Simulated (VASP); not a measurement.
Write the native input for VASP 6.6.1 that does the following.

```
Task                   : single point
Functional             : PBEsol
Potentials or basis    : VASP PAW PBE potentials, release 64 (W_sv, C, B, H)
Cutoff                 : 520 eV
k mesh                 : 3 × 3 × 1
Occupations            : fermi-dirac, width 0.15 eV
Spin                   : no spin polarisation
Dipole correction      : no
Further INCAR settings : LREAL = Auto; ALGO = Normal; EDIFF = 1e-06; NBANDS = 91
```

The structure of BH3W8C8 lies in POSCAR:

```
BH3W8C8
1.0
    5.7257000000      0.0000000000      0.0000000000
   -2.8628500000      4.9586020000      0.0000000000
    0.0000000000      0.0000000000     17.2151200000
W C B H
8 8 1 3
Direct
    0.0000000000      0.0000000000      0.0580884711
    0.0050716307     -0.0035493875      0.2232107589
    0.0000042654      0.4999997983      0.0580884711
    0.0081477400      0.5018954939      0.2193594933
    0.4999912674      0.0000000000      0.0580884711
    0.4832554871     -0.0022788681      0.2171579402
    0.4999955329      0.4999997983      0.0580884711
    0.4981480446      0.5012299838      0.2253193704
    0.3303230344      0.1742426595      0.1408064539
    0.3019268606      0.1109183597      0.2959433335
    0.3189690013      0.6526436282      0.1397550525
    0.3149438432      0.6632111228      0.2973606922
    0.8412009356      0.1646835136      0.1352067253
    0.8783086085      0.2419028589      0.3140959807
    0.8482295506      0.6629086182      0.1393890952
    0.8002563860      0.5234741566      0.3126263424
    0.0982088285      0.7657803550      0.3400382919
   -0.2042927837      0.0908118861      0.3960007249
    0.3692787916      0.5169602239      0.3429543332
    0.4481495102      1.1369333534      0.3405029997
```

These files were run (other wordings do the same):

INCAR

```
  PREC = Accurate
  ENCUT = 520
  EDIFF = 1E-6
  ISMEAR = -1
  SIGMA = 0.15
  LREAL = Auto
  LASPH = T
  NELM = 60
  ALGO = Normal
  ISIF = 2
  LWAVE = F
  LCHARG = F
  GGA = PS
  NBANDS = 91
```

KPOINTS

```
Automatic mesh
0
Gamma
  3 3 1
```

Potentials or basis: VASP PAW PBE potentials, release 64 (W_sv, C, B, H).

Run with:

```bash
$ cat potpaw_PBE.64/W_sv/POTCAR potpaw_PBE.64/C/POTCAR potpaw_PBE.64/B/POTCAR potpaw_PBE.64/H/POTCAR > POTCAR
$ mpirun -np 1 vasp_std > vasp.out
```

Results of the run:

| Quantity | Value |
| --- | --- |
| Largest force | 5.131 eV/Å |
| Band gap on the k mesh | zero (bands 75 and 76 overlap by 0.30 eV) |

Caveat: the k points lie up to 0.42 Å⁻¹ apart; there is no dipole correction, which matters where the two faces differ; the PAW data sets were made with another functional, which shifts forces and pressure a little; spin-orbit coupling is left out, which moves the levels of the heavy elements.

Wall time 33 min on 1 thread of Intel Xeon 8259CL (shared host), peak memory 0.71 GiB.
